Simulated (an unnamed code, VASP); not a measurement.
## Two plane-wave programs on ZrS2

```xyz
3
Lattice="3.5274 0.0000 0.0000 -1.7637 3.0548 0.0000 0.0000 0.0000 5.6226" Properties=species:S:1:pos:R:3 pbc="T T T"
Zr    0.0000    0.0000    0.0000
S     0.0000    2.0366    1.4942
S     1.7637    1.0183    4.1284
```

Change from the starting cell: hydrostatic strain -4.0%.

Alike in both runs: task single point; functional r2SCAN; k mesh 12 × 12 × 4; occupations fermi-dirac, width 0.02 eV; non-collinear spin, spin-orbit coupling.

```csv
,VASP,unnamed code
version,VASP 6.6.1,unnamed code
potentials or method,"VASP PAW PBE potentials, release 64 (Zr_sv, S)","plane waves, PAW"
plane-wave cutoff (eV),550,500
valence electrons in the cell,24,24
```

```csv
,VASP,unnamed code,unnamed code less VASP
pressure (GPa),8.4,8.4,+0.05
"traceless stress, the component that is largest in VASP (GPa)",-3.38,-3.41,-0.031
rms of the force components (eV/Å),0.021,0.021,+0.0002
```

VASP's potentials were made for PBE, not for r2SCAN. Atom by atom the forces differ by 0.000 eV/Å (rms over components).

Cost of the runs:

|  | VASP | unnamed code |
| --- | --- | --- |
| wall time | not given | 14 s |
| run on | 1 core | 2 threads |
| processor | Intel Xeon 6975P-C (Granite Rapids) | AMD EPYC 7R13 (Zen 3) |
| GPUs | none | 1 NVIDIA H100 GPU |
| launch command | `mpirun -np 1 vasp_ncl > vasp.out` | not recorded |

Each time is that of a single run on a host shared with other jobs, which can slow it. A time includes anything else that the run computed. The unnamed code was a development build.
